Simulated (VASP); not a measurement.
Write the native input for VASP 6.6.1 that does the following.

* Task: single point
* Functional: PBEsol
* Potentials or basis: VASP PAW PBE potentials, release 64 (Cs_sv, H)
* Cutoff: 520 eV
* k mesh: 7 × 5 × 1
* Occupations: fermi-dirac, width 0.02 eV
* Spin: no spin polarisation
* Dipole correction: yes
* k mesh for the DOS: 11 × 8 × 1
* Occupations for the DOS: tetrahedron
* Further INCAR settings: ALGO = Normal; EDIFF = 1e-07

CsH, a slab with vacuum:

```
Cs H
1.0
     4.41964    0.00000    0.00000
     0.00000    6.25031    0.00000
     0.00000    0.00000   18.20980
Cs H
2 2
Direct
  0.25000 0.00000 0.43932
  0.75000 0.50000 0.56068
  0.25000 0.50000 0.43932
  0.75000 0.00000 0.56068
```

One way to write it, as run:

POSCAR

```
CsH
1.0
    4.4196356466      0.0000000000      0.0000000000
    0.0000000000      6.2503086722      0.0000000000
    0.0000000000      0.0000000000     18.2098000000
Cs H
2 2
Direct
    0.2500000000      0.0000000000      0.4393233912
    0.7500000000      0.5000000000      0.5606766088
    0.2500000000      0.5000000000      0.4393233912
    0.7500000000      0.0000000000      0.5606766088
```

INCAR.step1

```
SYSTEM = CsH
PREC = Accurate
ENCUT = 520
EDIFF = 1E-7
ISMEAR = -1
SIGMA = 0.02
LREAL = .False.
LASPH = .True.
NELM = 80
ALGO = Normal
ISIF = 2
LWAVE = .False.
LCHARG = .True.
LDIPOL = .True.
IDIPOL = 3
DIPOL = 0.5 0.5 0.500
GGA = PS
NBANDS = 18
```

KPOINTS.step1

```
regular mesh
0
Gamma
  7 5 1
  0 0 0
```

INCAR.step2

```
SYSTEM = CsH
PREC = Accurate
ENCUT = 520
EDIFF = 1E-7
ISMEAR = -5
SIGMA = 0.02
LREAL = .False.
LASPH = .True.
NELM = 80
ALGO = Normal
ISIF = 2
LWAVE = .False.
LCHARG = .False.
LDIPOL = .True.
IDIPOL = 3
DIPOL = 0.5 0.5 0.500
GGA = PS
LORBIT = 11
NEDOS = 2001
ICHARG = 11
```

KPOINTS.step2

```
regular mesh
0
Gamma
  11 8 1
  0 0 0
```

Potentials or basis: VASP PAW PBE potentials, release 64 (Cs_sv, H).

Launch:

```sh
$ cat potpaw_PBE.64/Cs_sv/POTCAR potpaw_PBE.64/H/POTCAR > POTCAR
$ cp INCAR.step1 INCAR
$ cp KPOINTS.step1 KPOINTS
$ mpirun -np 1 vasp_std > vasp.out
$ cp INCAR.step2 INCAR
$ cp KPOINTS.step2 KPOINTS
$ mpirun -np 1 vasp_std > vasp.out
```

Results of the run:

The valence electrons inside the program's atomic spheres are Cs 6.56; H 0.47.

Wall time 5.2 min on 1 thread of Intel(R) Xeon(R) Platinum 8275CL CPU @ 3.00GHz (Skylake/Cascade Lake) (shared host), peak memory 0.6 GiB.
